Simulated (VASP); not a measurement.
# Ga (Cmce) in VASP: a series of runs

The runs below take Ga through electric field gradients, with PBE.

Program: VASP 6.6.1. These are calculated values, not measurements. Logs are shortened: lines on timing, memory, paths and dates and some standing lists are left out, and cuts for length are marked.

## Step 1: The cell of the first run

Symmetry: Cmce, No. 64, orthorhombic system. The conventional cell has a = 4.420 Å, b = 7.492 Å, c = 4.517 Å, α = 90.00°, β = 90.00°, γ = 90.00°. Ga (site symmetry m) has 7 Ga at 2.39 to 2.74 Å within 3.2 Å.

## Step 2: Electric field gradients, PBE (equal xx and yy strain of -2 %)

File INCAR:

```
SYSTEM = Ga
PREC     = Accurate       ! precision mode
ENCUT    = 400            ! plane-wave cutoff, eV
EDIFF    = 1E-8           ! SCF threshold, eV
ISMEAR   = -1             ! smearing method
SIGMA    = 0.05           ! smearing width, eV
LREAL    = .FALSE.        ! projectors in reciprocal space
LASPH    = .TRUE.         ! aspherical terms in the spheres
NELM     = 120            ! most SCF steps
ALGO     = Normal         ! electronic algorithm
ISIF     = 2              ! what is computed and relaxed
LWAVE    = .FALSE.        ! write WAVECAR
LCHARG   = .FALSE.        ! write CHGCAR
GGA      = PE             ! functional
LEFG     = .TRUE.       
NBANDS   = 34             ! bands
GGA_COMPAT= .FALSE.
```

File KPOINTS:

```
Automatic mesh
0
G
  9 9 8
  0 0 0
```

File POSCAR:

```
Ga
1.0
    2.2102430000     -3.7459520000      0.0000000000
    2.2102430000      3.7459520000      0.0000000000
    0.0000000000      0.0000000000      4.5167000000
Ga
4
Direct
    0.1525000000      0.8475000000      0.0785000000
    0.6525000000      0.3475000000      0.4215000000
    0.8475000000      0.1525000000      0.9215000000
    0.3475000000      0.6525000000      0.5785000000
```

Potentials or basis: VASP PAW PBE potentials, release 64 (Ga_d).

Run with:

```sh
> cat potpaw_PBE.64/Ga_d/POTCAR > POTCAR
> mpirun -np 1 vasp_std > vasp.out
```

OUTCAR:

```text
SYSTEM = Ga
   PREC = Accurate
   ENCUT = 400
   EDIFF = 1E-8
   ISMEAR = -1
   LREAL = .FALSE.
   LASPH = .TRUE.
   NELM = 120
   ISIF = 2
   GGA = PE

 ion  position               nearest neighbor table
   1  0.153  0.847  0.078-   3 2.39   4 2.69   4 2.69   2 2.70   2 2.70   3 2.74   3 2.74
   2  0.653  0.347  0.422-   4 2.39   3 2.69   3 2.69   1 2.70   1 2.70   4 2.74   4 2.74
   3  0.847  0.153  0.922-   1 2.39   2 2.69   2 2.69   4 2.70   4 2.70   1 2.74   1 2.74
   4  0.347  0.653  0.578-   2 2.39   1 2.69   1 2.69   3 2.70   3 2.70   2 2.74   2 2.74

  LATTYP: Found a base centered orthorhombic cell.
 ALAT       =     4.4204860000
 B/A-ratio  =     1.6948145521
 C/A-ratio  =     1.0217654801

  Lattice vectors:

 A1 = (   2.2102430000,  -3.7459520000,   0.0000000000)
 A2 = (   2.2102430000,   3.7459520000,   0.0000000000)
 A3 = (   0.0000000000,   0.0000000000,   4.5167000000)

Analysis of symmetry for initial positions (statically):
=====================================================================
 Subroutine PRICEL returns:
 Original cell was already a primitive cell.

 Routine SETGRP: Setting up the symmetry group for a
 base centered orthorhombic supercell.

 Subroutine GETGRP returns: Found  8 space group operations
 (whereof  4 operations were pure point group operations)
 out of a pool of  8 trial point group operations.

The static configuration has the point symmetry C_2h.
 The point group associated with its full space group is D_2h.

Analysis of symmetry for dynamics (positions and initial velocities):
=====================================================================
 Subroutine PRICEL returns:
 Original cell was already a primitive cell.

 Routine SETGRP: Setting up the symmetry group for a
 base centered orthorhombic supercell.

 Subroutine GETGRP returns: Found  8 space group operations
 (whereof  4 operations were pure point group operations)
 out of a pool of  8 trial point group operations.

The dynamic configuration has the point symmetry C_2h.
 The point group associated with its full space group is D_2h.

 Subroutine INISYM returns: Found  8 space group operations
 (whereof  4 operations are pure point group operations),
 and found     1 'primitive' translations

----------------------------------------------------------------------------------------

                                     Primitive cell

  volume of cell :      74.7917

  direct lattice vectors                    reciprocal lattice vectors
     2.210243000 -3.745952000  0.000000000     0.226219470 -0.133477418  0.000000000
     2.210243000  3.745952000  0.000000000     0.226219470  0.133477418  0.000000000
     0.000000000  0.000000000  4.516700000     0.000000000  0.000000000  0.221400580

  length of vectors
     4.349405765  4.349405765  4.516700000     0.262662273  0.262662273  0.221400580

  position of ions in fractional coordinates (direct lattice)
     0.152500000  0.847500000  0.078500000
     0.652500000  0.347500000  0.421500000
     0.847500000  0.152500000  0.921500000
     0.347500000  0.652500000  0.578500000

  ion indices of the primitive-cell ions
   primitive index   ion index
                 1           1
                 2           2
                 3           3
                 4           4

----------------------------------------------------------------------------------------

 KPOINTS: Automatic mesh

Automatic generation of k-mesh.
 Grid dimensions read from file:
 generate k-points for:    9    9    8

 Generating k-lattice:

  Cartesian coordinates                     Fractional coordinates (reciprocal lattice)
     0.025135497 -0.014830824  0.000000000     0.111111111  0.000000000  0.000000000
     0.025135497  0.014830824  0.000000000     0.000000000  0.111111111  0.000000000
[... 44 lines left out ...]
   dimension x,y,z NGXF=    56 NGYF=   56 NGZF=   60
   ions per type =               4
   NGX,Y,Z   is equivalent  to a cutoff of  10.70, 10.70, 11.04 a.u.
   NGXF,Y,Z  is equivalent  to a cutoff of  21.40, 21.40, 22.08 a.u.
 SYSTEM =  Ga
   PREC   = accura    normal or accurate (medium, high low for compatibility)
   ISTART =      0    job   : 0-new  1-cont  2-samecut
   ICHARG =      2    charge: 1-file 2-atom 10-const
   ISPIN  =      1    spin polarized calculation?
   LNONCOLLINEAR =      F non collinear calculations
   LSORBIT =      F    spin-orbit coupling
   LASPH  =      T    aspherical Exc in radial PAW
   ENCUT  =  400.0 eV  29.40 Ry    5.42 a.u.   7.09  7.09  7.37*2*pi/ulx,y,z
   NELM   =    120;   NELMIN=  2; NELMDL= -5     # of ELM steps
   EDIFF  = 0.1E-07   stopping-criterion for ELM
   LREAL  =      F    real-space projection
   EDIFFG = 0.1E-06   stopping-criterion for IOM
   NSW    =      0    number of steps for IOM
   IBRION =     -1    ionic relax: 0-MD 1-quasi-New 2-CG
   NFREE  =      0    steps in history (QN), initial steepest desc. (CG)
   ISIF   =      2    stress and relaxation
   ISYM   =      2    0-nonsym 1-usesym 2-fastsym
   POTIM  = 0.5000    time-step for ionic-motion
   TEBEG  =    0.0;   TEEND  =   0.0 temperature during run
   PSTRESS=    0.0 pullay stress
   NELECT =      52.0000    total number of electrons
   NUPDOWN=      -1.0000    fix difference up-down
   EMIN   =  10.00;   EMAX   =-10.00  energy-range for DOS
   EFERMI =   0.00;   METHOD = LEGACY
   ISMEAR =    -1;   SIGMA  =   0.05  broadening in eV -4-tet -1-fermi 0-gaus
   EFERMI_NEDOS =   21; number of points for ismear=-14 and -15
   IALGO  =     38    algorithm
   IMIX   =      4    mixing-type and parameters
     AMIX     =   0.40;   BMIX     =  1.00
     AMIX_MAG =   1.60;   BMIX_MAG =  1.00
  volume/ion in A,a.u.               =      18.70       126.18
  Fermi-wavevector in a.u.,A,eV,Ry     =   1.450301  2.740671 28.618124  2.103373
  Thomas-Fermi vector in A             =   2.567929
   LORBIT       =      0    0 simple, 1 ext, 2 COOP (PROOUT), +10 PAW based schemes
   GGA     = PE    functional components
   LHFCALC =     F    Hartree Fock is set to
   AEXX    =    0.0000 exact exchange contribution
   IVDW    =     0    specifies the selected vdW correction
   LEPSILON=     F    determine dielectric tensor
   LRPA    =     F    only Hartree local field effects (RPA)
 non-spin polarized calculation
  energy-cutoff  :      400.00
  volume of cell :       74.79
 maximum number of plane-waves:      1379
   NGX = 15   NGY = 15   NGZ = 15

 number of electron      51.9999983 magnetization

 Free energy of the ion-electron system (eV)
  ---------------------------------------------------
  ext. energy  EPLUGINS =         0.00000000
  ---------------------------------------------------
  free energy    TOTEN  =       -11.48369910 eV

  energy without entropy =      -11.47675625  energy(sigma->0) =      -11.48022768

 E-fermi :   5.4791     XC(G=0): -10.8829

 val. band max:        5.4413502957   @ k =  -0.4444   0.2222   0.0000
 cond. band min:       5.4857240392   @ k =   0.4444   0.4444   0.3750
 fundamental gap:      0.0443737435
 Fermi energy:         5.4790710433

 k-point     1 :       0.0000    0.0000    0.0000
  band No.  band energies     occupation
      1      -9.7740      2.00000
      2      -9.7709      2.00000
      3      -9.7691      2.00000
      4      -9.7463      2.00000
      5      -9.6862      2.00000
      6      -9.6472      2.00000
[... 877 lines left out ...]
     33      12.5269      0.00000
     34      13.6825      0.00000

 [... further k-points ...]

------------------------ aborting loop because EDIFF is reached ----------------------------------------

  FORCE on cell =-STRESS in cart. coord.  units (eV):
  Direction    XX          YY          ZZ          XY          YZ          ZX
  --------------------------------------------------------------------------------------
  -------------------------------------------------------------------------------------
  Total        1.6359128      3.7606662      1.3298315      0.0000000      0.0000000      0.0000000
  in kB       35.0442896     80.5604529     28.4874595      0.0000000      0.0000000      0.0000000
  external PRESSURE =      48.0307340 kB  Pullay stress =       0.0000000 kB

 VOLUME and BASIS-vectors are now :
 -----------------------------------------------------------------------------
  energy-cutoff  :      400.00
  volume of cell :       74.79
      direct lattice vectors                 reciprocal lattice vectors
     2.210243000 -3.745952000  0.000000000     0.226219470 -0.133477418  0.000000000
     2.210243000  3.745952000  0.000000000     0.226219470  0.133477418  0.000000000
     0.000000000  0.000000000  4.516700000     0.000000000  0.000000000  0.221400580

 POSITION                                       TOTAL-FORCE (eV/Angst)
 -----------------------------------------------------------------------------------
      2.21024      2.60344      0.35456         0.000000     -0.522541      0.157202
      2.21024     -1.14252      1.90379         0.000000     -0.522541     -0.157202
      2.21024     -2.60344      4.16214         0.000000      0.522541     -0.157202
      2.21024      1.14252      2.61291         0.000000      0.522541      0.157202
 -----------------------------------------------------------------------------------
    total drift:                                0.000000      0.000000     -0.000000

  FREE ENERGIE OF THE ION-ELECTRON SYSTEM (eV)
  ---------------------------------------------------
  free  energy   TOTEN  =       -11.4836991021 eV

  energy  without entropy=      -11.4767562484  energy(sigma->0) =      -11.48022768

 Electric field gradients (V/A^2)
---------------------------------------------------------------------
 ion       V_xx      V_yy      V_zz      V_xy      V_xz      V_yz
---------------------------------------------------------------------
   1      28.028   -44.823    16.795    -0.000     0.000    26.924
   2      28.028   -44.823    16.795    -0.000    -0.000   -26.924
   3      28.028   -44.823    16.795     0.000     0.000    26.924
   4      28.028   -44.823    16.795    -0.000    -0.000   -26.924
---------------------------------------------------------------------

 Electric field gradients after diagonalization (V/A^2)
 (convention: |V_zz| > |V_xx| > |V_yy|)
----------------------------------------------------------------------
 ion       V_xx      V_yy      V_zz     asymmetry (V_yy - V_xx)/ V_zz
----------------------------------------------------------------------
   1      28.028    26.902   -54.929       0.020
   2      28.028    26.902   -54.929       0.020
   3      28.028    26.902   -54.929       0.020
   4      28.028    26.902   -54.929       0.020
----------------------------------------------------------------------

           NMR quadrupolar parameters

 Cq : quadrupolar parameter    Cq=e*Q*V_zz/h
 eta: asymmetry parameters     (V_yy - V_xx)/ V_zz
 Q  : nuclear electric quadrupole moment in mb (millibarn)
----------------------------------------------------------------------
 ion       Cq(MHz)       eta       Q (mb)
----------------------------------------------------------------------
   1      -0.133       0.020       1.000
   2      -0.133       0.020       1.000
   3      -0.133       0.020       1.000
   4      -0.133       0.020       1.000
----------------------------------------------------------------------
```

Run time: 3.8 min. Hardware: 1 thread of Oxide Virtual Turin-like, shared host; peak memory 0.23 GiB.

What came out:

```yaml
Free_energy: -11.4837 eV
Pressure: 4.8 GPa
Largest_force: 0.546 eV/Å
Band_gap_on_the_k_mesh: zero (bands 26 and 27 overlap by 1.27 eV)
Largest_electric_field_gradient_by_atom: Ga -54.9 V/Å²
```

Forces on the atoms (eV/Å):
```
Ga   0.000 -0.523  0.157
Ga   0.000 -0.523 -0.157
Ga   0.000  0.523 -0.157
Ga   0.000  0.523  0.157
```

Levels at points of the mesh, in eV from the Fermi level:
```tsv
k point	band 23	band 24	band 25	band 26	band 27	band 28	band 29	band 30
(0.00, 0.00, 0.00)	-3.92	-1.58	-1.40	-0.86	0.93	1.01	1.18	5.32
(0.00, 0.00, 0.50)	-0.08	-0.08	0.13	0.13	0.23	0.23	2.24	2.24
```

Electric field gradients, principal values (V/Å²):
| atom | least | middle | greatest (by size) |
| --- | --- | --- | --- |
| 1 Ga | 26.902 | 28.028 | -54.929 |
| 2 Ga | 26.902 | 28.028 | -54.929 |
| 3 Ga | 26.902 | 28.028 | -54.929 |
| 4 Ga | 26.902 | 28.028 | -54.929 |

Caveat: the cell differs from its parent crystal (equal xx and yy strain of -2 %); the stress differs along the axes, from 3 to 8 GPa; without QUAD_EFG the Cq values of the log hold for a quadrupole moment of 1 mb, not for the nuclei.

## Step 3: Electric field gradients, PBE (equal xx and yy strain of +1 %)

File INCAR:

```
SYSTEM = Ga
PREC = Accurate
ENCUT = 400
EDIFF = 1E-8
ISMEAR = -1
SIGMA = 0.05
LREAL = .FALSE.
LASPH = .TRUE.
NELM = 120
ALGO = Normal
ISIF = 2
LWAVE = .FALSE.
LCHARG = .FALSE.
GGA = PE
LEFG = .TRUE.
NBANDS = 34
GGA_COMPAT = .FALSE.
```

File KPOINTS:

```
regular mesh
0
G
  9 9 8
  0 0 0
```

Edit POSCAR of step 2 so:

```diff
@@ -2,4 +2,4 @@
 1.0
-    2.2102430000     -3.7459520000      0.0000000000
-    2.2102430000      3.7459520000      0.0000000000
+    2.2779035000     -3.8606240000      0.0000000000
+    2.2779035000      3.8606240000      0.0000000000
     0.0000000000      0.0000000000      4.5167000000
```

Potentials or basis: VASP PAW PBE potentials, release 64 (Ga_d).

Run with:

```sh
> cat potpaw_PBE.64/Ga_d/POTCAR > POTCAR
> mpirun -np 1 vasp_std > vasp.out
```

OUTCAR:

```text
SYSTEM = Ga
   PREC = Accurate
   ENCUT = 400
   EDIFF = 1E-8
   ISMEAR = -1
   LREAL = .FALSE.
   LASPH = .TRUE.
   NELM = 120
   ISIF = 2
   GGA = PE

 ion  position               nearest neighbor table
   1  0.153  0.847  0.078-   3 2.46   4 2.71   4 2.71   2 2.75   2 2.75   3 2.82   3 2.82
   2  0.653  0.347  0.422-   4 2.46   3 2.71   3 2.71   1 2.75   1 2.75   4 2.82   4 2.82
   3  0.847  0.153  0.922-   1 2.46   2 2.71   2 2.71   4 2.75   4 2.75   1 2.82   1 2.82
   4  0.347  0.653  0.578-   2 2.46   1 2.71   1 2.71   3 2.75   3 2.75   2 2.82   2 2.82

  LATTYP: Found a base centered orthorhombic cell.
 ALAT       =     4.5558070000
 B/A-ratio  =     1.6948145521
 C/A-ratio  =     0.9914160104

  Lattice vectors:

[... 1118 lines left out ...]
---------------------------------------------------------------------
   1      29.456   -39.290     9.834    -0.000     0.000    25.943
   2      29.456   -39.290     9.834    -0.000    -0.000   -25.943
   3      29.456   -39.290     9.834     0.000     0.000    25.943
   4      29.456   -39.290     9.834    -0.000     0.000   -25.943
---------------------------------------------------------------------

 Electric field gradients after diagonalization (V/A^2)
 (convention: |V_zz| > |V_xx| > |V_yy|)
----------------------------------------------------------------------
 ion       V_xx      V_yy      V_zz     asymmetry (V_yy - V_xx)/ V_zz
----------------------------------------------------------------------
   1      29.456    20.998   -50.454       0.168
   2      29.456    20.998   -50.454       0.168
   3      29.456    20.998   -50.454       0.168
   4      29.456    20.998   -50.454       0.168
----------------------------------------------------------------------

           NMR quadrupolar parameters

 Cq : quadrupolar parameter    Cq=e*Q*V_zz/h
 eta: asymmetry parameters     (V_yy - V_xx)/ V_zz
 Q  : nuclear electric quadrupole moment in mb (millibarn)
----------------------------------------------------------------------
 ion       Cq(MHz)       eta       Q (mb)
----------------------------------------------------------------------
   1      -0.122       0.168       1.000
   2      -0.122       0.168       1.000
   3      -0.122       0.168       1.000
   4      -0.122       0.168       1.000
----------------------------------------------------------------------
```

OSZICAR:

```text
N       E                     dE             d eps       ncg     rms          rms(c)
DAV:   1     0.327554955946E+03    0.32755E+03   -0.22027E+04  8768   0.247E+03
DAV:   2     0.274754149954E+02   -0.30008E+03   -0.29268E+03  8908   0.477E+02
DAV:   3    -0.105551799547E+02   -0.38031E+02   -0.37680E+02  9698   0.137E+02
DAV:   4    -0.116594977266E+02   -0.11043E+01   -0.11006E+01  9934   0.270E+01
DAV:   5    -0.116828321518E+02   -0.23334E-01   -0.23329E-01 10610   0.399E+00    0.247E+00
DAV:   6    -0.116065348488E+02    0.76297E-01   -0.19102E-01 10798   0.582E+00    0.137E+00
DAV:   7    -0.115915101633E+02    0.15025E-01   -0.57033E-02 12392   0.258E+00    0.304E-01
DAV:   8    -0.115905206242E+02    0.98954E-03   -0.13981E-02  9148   0.125E+00    0.471E-02
DAV:   9    -0.115906943741E+02   -0.17375E-03   -0.11802E-03  9264   0.345E-01    0.262E-02
DAV:  10    -0.115907008310E+02   -0.64570E-05   -0.21696E-04 10332   0.158E-01    0.590E-03
DAV:  11    -0.115907035517E+02   -0.27207E-05   -0.36258E-05  9688   0.669E-02    0.523E-03
DAV:  12    -0.115907027825E+02    0.76929E-06   -0.12228E-05 10344   0.404E-02    0.726E-04
DAV:  13    -0.115907028729E+02   -0.90447E-07   -0.12025E-06 11296   0.822E-03    0.411E-04
DAV:  14    -0.115907027830E+02    0.89914E-07   -0.62238E-08 10008   0.205E-03    0.117E-04
DAV:  15    -0.115907027822E+02    0.83492E-09   -0.47254E-09  5072   0.654E-04
   1 F= -.11590703E+02 E0= -.11586479E+02  d E =-.844809E-02
```

stdout:

```text
POSCAR found type information on POSCAR Ga
 POSCAR found :  1 types and       4 ions
 scaLAPACK will be used
 LDA part: xc-table for (Slater+PW92), standard interpolation
 POSCAR, INCAR and KPOINTS ok, starting setup
 FFT: planning ... GRIDC
 FFT: planning ... GRID_SOFT
 FFT: planning ... GRID
 WAVECAR not read
 entering main loop
ion   1

ion   2

ion   3

ion   4
```

It took 5.4 min on 1 thread of Oxide Virtual Turin-like, shared host; peak memory 0.25 GiB.

Results:

- Free energy: -11.5907 eV
- Pressure: 0.8 GPa
- Largest force: 0.395 eV/Å
- Band gap on the k mesh: zero (bands 26 and 27 overlap by 1.28 eV)
- Largest electric field gradient by atom: Ga -50.5 V/Å²

Forces on the atoms (eV/Å):
```
Ga   0.000 -0.382  0.099
Ga   0.000 -0.382 -0.099
Ga   0.000  0.382 -0.099
Ga   0.000  0.382  0.099
```

Electric field gradients, principal values (V/Å²):
| atom | least | middle | greatest (by size) |
| --- | --- | --- | --- |
| 1 Ga | 20.998 | 29.456 | -50.454 |
| 2 Ga | 20.998 | 29.456 | -50.454 |
| 3 Ga | 20.998 | 29.456 | -50.454 |
| 4 Ga | 20.998 | 29.456 | -50.454 |

Caveat: the cell differs from its parent crystal (equal xx and yy strain of +1 %); without QUAD_EFG the Cq values of the log hold for a quadrupole moment of 1 mb, not for the nuclei.

The gap in the log of VASP goes by the Fermi energy; the results here count the filled bands.